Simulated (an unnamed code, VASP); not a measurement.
## Cr: VASP beside the unnamed code

```
Cr
1.0
     4.31062    0.00000    0.00000
    -2.15531    3.73311    0.00000
     0.00000    0.00000    2.33035
Cr
3
Direct
  0.00000 0.00000 0.00000
  0.33333 0.66667 0.50000
  0.66667 0.33333 0.50000
```

Alike in both runs: task single point; functional revPBE; k mesh 10 × 10 × 15; occupations fermi-dirac, width 0.05 eV; collinear spin.

|  | VASP | unnamed code |
| --- | --- | --- |
| version | VASP 6.6.1 | unnamed code |
| potentials or method | VASP PAW PBE potentials, release 64 (Cr_pv) | plane waves (420 eV) with PAW, scalar-relativistic |
| plane-wave cutoff (eV) | 520 | 420 |
| valence electrons in the cell | 36 | 42 |

The unnamed code gave:

* pressure (GPa): -8.0
* traceless stress, the component that is largest in VASP (GPa): 0.16
* net moment per atom (μB): 0.10
* size of the moment on the site where the two differ most (μB): 0.15

**Question.** What did VASP give for the same quantities?

**Answer.** Pressure (GPa): -8.3; traceless stress, the component that is largest in VASP (GPa): 0.14; net moment per atom (μB): 0.00; size of the moment on the site where the two differ most (μB): 0.01.

The net moments are unlike, so the other rows may belong to different states. VASP's potentials were made for PBE, not for revPBE. Site moments also hang on the region over which each program counts them. VASP's potentials hold 36 valence electrons a cell and the unnamed code's 42, so a difference there can come from the potentials and not from the codes. The unnamed code's warnings: spin hold released.
